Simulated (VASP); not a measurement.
# Al2O3 (R-3) in VASP: further runs, part 2 of 2

VASP 6.6.1. Earlier steps stand in the parts before.

### 3 Single point, LDA

INCAR

```
SYSTEM = Al2O3
  PREC = Accurate
  ENCUT = 600
  EDIFF = 1E-6
  ISMEAR = 0
  SIGMA = 0.01
  LREAL = .False.
  LASPH = .True.
  NELM = 120
  ALGO = Normal
  ISIF = 2
  LWAVE = .False.
  LCHARG = .False.
  GGA = CA
  NBANDS = 35
  GGA_COMPAT = .False.
```

KPOINTS

```
Automatic mesh
0
Gamma
  4 4 4
  0 0 0
```

POSCAR

```
Al2O3
1.0
    2.3988000100      1.3849478300      4.4627087000
   -2.3988000100      1.3849478300      4.4627087000
    0.0000000000     -2.7698956700      4.4627087000
Al O
4 6
Direct
    0.0000000000      0.0000000000      0.0000000000
    0.5000000000      0.5000000000      0.5000000000
    0.6931981500      0.6931981500      0.6931981500
    0.3068018500      0.3068018500      0.3068018500
    0.3960377100      0.1079725200      0.7203614700
    0.8920274800      0.2796385300      0.6039622900
    0.2796385300      0.6039622900      0.8920274800
    0.7203614700      0.3960377100      0.1079725200
    0.1079725200      0.7203614700      0.3960377100
    0.6039622900      0.8920274800      0.2796385300
```

Potentials or basis: VASP PAW LDA potentials, release 64 (Al, O).

The run is started by

```bash
$ cat potpaw_LDA.64/Al/POTCAR potpaw_LDA.64/O/POTCAR > POTCAR
$ mpirun -np 1 vasp_std > vasp.out
```

OUTCAR:

```text
SYSTEM = Al2O3
   PREC = Accurate
   ENCUT = 600
   EDIFF = 1E-6
   ISMEAR = 0
   LREAL = .False.
   LASPH = .True.
   NELM = 120
   ISIF = 2
   GGA = CA

 ion  position               nearest neighbor table
   1  0.000  0.000  0.000-   7 1.91   8 1.91   5 1.91  10 1.91   9 1.91   6 1.91   3 2.79   3 2.79
                             4 2.79   4 2.79   3 2.79   4 2.79
   2  0.500  0.500  0.500-   6 1.92   9 1.92   5 1.92  10 1.92   7 1.92   8 1.92   3 2.59   4 2.59
                             4 3.35   4 3.35   3 3.35   3 3.35   4 3.35   3 3.35
   3  0.693  0.693  0.693-   5 1.83   9 1.83   8 1.83   6 2.00   7 2.00  10 2.00   2 2.59   1 2.79
                             1 2.79   1 2.79   4 2.86   4 2.86   4 2.86   2 3.35   2 3.35   2 3.35
   4  0.307  0.307  0.307-  10 1.83   6 1.83   7 1.83   9 2.00   8 2.00   5 2.00   2 2.59   1 2.79
                             1 2.79   1 2.79   3 2.86   3 2.86   3 2.86   2 3.35   2 3.35   2 3.35
   5  0.396  0.108  0.720-   3 1.83   1 1.91   2 1.92   4 2.00
   6  0.892  0.280  0.604-   4 1.83   1 1.91   2 1.92   3 2.00
   7  0.280  0.604  0.892-   4 1.83   1 1.91   2 1.92   3 2.00
   8  0.720  0.396  0.108-   3 1.83   1 1.91   2 1.92   4 2.00
   9  0.108  0.720  0.396-   3 1.83   1 1.91   2 1.92   4 2.00
  10  0.604  0.892  0.280-   4 1.83   1 1.91   2 1.92   3 2.00

  LATTYP: Found a trigonal (rhomboedric) cell.
 ALAT       =     5.2524366651
 COS(alpha) =     0.5828459815

  Lattice vectors:

 A1 = (   2.3988000100,   1.3849478300,   4.4627087000)
 A2 = (  -2.3988000100,   1.3849478300,   4.4627087000)
 A3 = (   0.0000000000,  -2.7698956700,   4.4627087000)

Analysis of symmetry for initial positions (statically):
=====================================================================
 Subroutine PRICEL returns:
 Original cell was already a primitive cell.

 Routine SETGRP: Setting up the symmetry group for a
 trigonal (rhombohedral) supercell.

 Subroutine GETGRP returns: Found  6 space group operations
 (whereof  6 operations were pure point group operations)
 out of a pool of 12 trial point group operations.

The static configuration has the point symmetry S_6 .

Analysis of symmetry for dynamics (positions and initial velocities):
=====================================================================
 Subroutine PRICEL returns:
 Original cell was already a primitive cell.

 Routine SETGRP: Setting up the symmetry group for a
 trigonal (rhombohedral) supercell.

 Subroutine GETGRP returns: Found  6 space group operations
 (whereof  6 operations were pure point group operations)
 out of a pool of 12 trial point group operations.

The dynamic configuration has the point symmetry S_6 .

 Subroutine INISYM returns: Found  6 space group operations
 (whereof  6 operations are pure point group operations),
 and found     1 'primitive' translations

----------------------------------------------------------------------------------------

                                     Primitive cell

  volume of cell :      88.9564

  direct lattice vectors                    reciprocal lattice vectors
     2.398800010  1.384947830  4.462708700     0.208437551  0.120341476  0.074693052
    -2.398800010  1.384947830  4.462708700    -0.208437551  0.120341476  0.074693052
     0.000000000 -2.769895670  4.462708700     0.000000000 -0.240682952  0.074693052

[... 71 lines left out ...]
   number of dos      NEDOS =    301   number of ions     NIONS =     10
   total plane-waves  NPLWV =  74088
   dimension x,y,z NGX =    42 NGY =   42 NGZ =   42
   dimension x,y,z NGXF=    84 NGYF=   84 NGZF=   84
   ions per type =               4   6
   NGX,Y,Z   is equivalent  to a cutoff of  13.29, 13.29, 13.29 a.u.
   NGXF,Y,Z  is equivalent  to a cutoff of  26.59, 26.59, 26.59 a.u.
 SYSTEM =  Al2O3
   PREC   = accura    normal or accurate (medium, high low for compatibility)
   ISTART =      0    job   : 0-new  1-cont  2-samecut
   ICHARG =      2    charge: 1-file 2-atom 10-const
   ISPIN  =      1    spin polarized calculation?
   LNONCOLLINEAR =      F non collinear calculations
   LSORBIT =      F    spin-orbit coupling
   LASPH  =      T    aspherical Exc in radial PAW
   ENCUT  =  600.0 eV  44.10 Ry    6.64 a.u.  10.49 10.49 10.49*2*pi/ulx,y,z
   NELM   =    120;   NELMIN=  2; NELMDL= -5     # of ELM steps
   EDIFF  = 0.1E-05   stopping-criterion for ELM
   LREAL  =      F    real-space projection
   EDIFFG = 0.1E-04   stopping-criterion for IOM
   NSW    =      0    number of steps for IOM
   IBRION =     -1    ionic relax: 0-MD 1-quasi-New 2-CG
   NFREE  =      0    steps in history (QN), initial steepest desc. (CG)
   ISIF   =      2    stress and relaxation
   ISYM   =      2    0-nonsym 1-usesym 2-fastsym
   POTIM  = 0.5000    time-step for ionic-motion
   TEBEG  =    0.0;   TEEND  =   0.0 temperature during run
   PSTRESS=    0.0 pullay stress
   NELECT =      48.0000    total number of electrons
   NUPDOWN=      -1.0000    fix difference up-down
   EMIN   =  10.00;   EMAX   =-10.00  energy-range for DOS
   EFERMI =   0.00;   METHOD = LEGACY
   ISMEAR =     0;   SIGMA  =   0.01  broadening in eV -4-tet -1-fermi 0-gaus
   EFERMI_NEDOS =   21; number of points for ismear=-14 and -15
   IALGO  =     38    algorithm
   IMIX   =      4    mixing-type and parameters
     AMIX     =   0.40;   BMIX     =  1.00
     AMIX_MAG =   1.60;   BMIX_MAG =  1.00
  volume/ion in A,a.u.               =       8.90        60.03
  Fermi-wavevector in a.u.,A,eV,Ry     =   1.332793  2.518614 24.168548  1.776338
  Thomas-Fermi vector in A             =   2.461701
   LORBIT       =      0    0 simple, 1 ext, 2 COOP (PROOUT), +10 PAW based schemes
   GGA     = CA    functional components
   LHFCALC =     F    Hartree Fock is set to
   AEXX    =    0.0000 exact exchange contribution
   IVDW    =     0    specifies the selected vdW correction
   LEPSILON=     F    determine dielectric tensor
   LRPA    =     F    only Hartree local field effects (RPA)
 non-spin polarized calculation
 Gauss-broadening in eV      SIGMA  =   0.01
  energy-cutoff  :      600.00
  volume of cell :       88.96
 maximum number of plane-waves:      2988
 NGX is ok and might be reduce to    42
   NGX = 21   NGY = 21   NGZ = 21

 number of electron      47.9999995 magnetization

 Free energy of the ion-electron system (eV)
  ---------------------------------------------------
  ext. energy  EPLUGINS =         0.00000000
  ---------------------------------------------------
  free energy    TOTEN  =       -82.27860991 eV

  energy without entropy =      -82.27860991  energy(sigma->0) =      -82.27860991

 E-fermi :   5.1767     XC(G=0): -11.8374

 val. band max:        5.1176078411   @ k =   0.2500   0.2500   0.2500
 cond. band min:      11.1143752925   @ k =   0.0000   0.0000   0.0000
 fundamental gap:      5.9967674514
 Fermi energy:         5.1767117029

 k-point     1 :       0.0000    0.0000    0.0000
  band No.  band energies     occupation
      1     -13.8831      2.00000
      2     -11.3944      2.00000
      3     -11.0351      2.00000
      4     -11.0351      2.00000
      5     -11.0226      2.00000
      6     -11.0226      2.00000
[... 521 lines left out ...]
     34      17.7537      0.00000
     35      18.1090      0.00000

------------------------ aborting loop because EDIFF is reached ----------------------------------------

  FORCE on cell =-STRESS in cart. coord.  units (eV):
  Direction    XX          YY          ZZ          XY          YZ          ZX
  --------------------------------------------------------------------------------------
  -------------------------------------------------------------------------------------
  Total       -1.9359711     -1.9359711     -1.8432301      0.0000000      0.0000000      0.0000000
  in kB      -34.8684156    -34.8684157    -33.1980745      0.0000001      0.0000000      0.0000000
  external PRESSURE =     -34.3116353 kB  Pullay stress =       0.0000000 kB

 VOLUME and BASIS-vectors are now :
 -----------------------------------------------------------------------------
  energy-cutoff  :      600.00
  volume of cell :       88.96
      direct lattice vectors                 reciprocal lattice vectors
     2.398800010  1.384947830  4.462708700     0.208437551  0.120341476  0.074693052
    -2.398800010  1.384947830  4.462708700    -0.208437551  0.120341476  0.074693052
     0.000000000 -2.769895670  4.462708700     0.000000000 -0.240682952  0.074693052

 POSITION                                       TOTAL-FORCE (eV/Angst)
 -----------------------------------------------------------------------------------
      0.00000      0.00000      0.00000         0.000000      0.000000      0.000000
      0.00000     -0.00000      6.69406         0.000000      0.000000     -0.000000
      0.00000     -0.00000      9.28062         0.000000     -0.000000      0.016027
      0.00000     -0.00000      4.10750         0.000000      0.000000     -0.016027
      0.69101     -1.29730      5.46401        -0.057608      0.040672     -0.028755
      1.46900     -0.05022      7.92411        -0.064027     -0.029554      0.028755
     -0.77799     -1.24708      7.92411         0.006419      0.070226      0.028755
      0.77799      1.24708      5.46401        -0.006419     -0.070226     -0.028755
     -1.46900      0.05022      5.46401         0.064027      0.029554     -0.028755
     -0.69101      1.29730      7.92411         0.057608     -0.040672      0.028755
 -----------------------------------------------------------------------------------
    total drift:                                0.000000      0.000000     -0.000000

  FREE ENERGIE OF THE ION-ELECTRON SYSTEM (eV)
  ---------------------------------------------------
  free  energy   TOTEN  =       -82.2786099078 eV

  energy  without entropy=      -82.2786099078  energy(sigma->0) =      -82.27860991
```

Run time: 64 s. Hardware: 1 thread of Intel Xeon 8481C, shared host; peak memory 0.22 GiB.

What came out:

| Property | Result |
| --- | --- |
| Free energy | -82.2786 eV |
| Pressure | -3.4 GPa |
| Largest force | 0.076 eV/Å |
| Band gap on the k mesh | 6.00 eV (least direct gap 6.01 eV) |

Forces in eV/Å, atoms in the order of the input:
```
Al   0.000  0.000  0.000
Al   0.000  0.000  0.000
Al   0.000  0.000  0.016
Al   0.000  0.000 -0.016
O   -0.058  0.041 -0.029
O   -0.064 -0.030  0.029
O    0.006  0.070  0.029
O   -0.006 -0.070 -0.029
O    0.064  0.030 -0.029
O    0.058 -0.041  0.029
```

Levels at points of the mesh, in eV from the valence-band top:
| k point | band 22 | band 23 | band 24 | band 25 | band 26 | band 27 |
| --- | --- | --- | --- | --- | --- | --- |
| (0.00, 0.00, 0.00) | -0.04 | -0.01 | -0.01 | 6.00 | 8.84 | 10.65 |
| (0.50, 0.00, 0.00) | -0.89 | -0.22 | -0.22 | 8.97 | 9.11 | 9.32 |
| (0.50, 0.50, 0.00) | -0.77 | -0.44 | -0.39 | 9.16 | 9.17 | 9.81 |
| (0.50, 0.50, 0.50) | -0.81 | -0.06 | -0.06 | 8.18 | 8.22 | 10.33 |

Caveat: the cell stands under tension. A k mesh can miss the band edges.
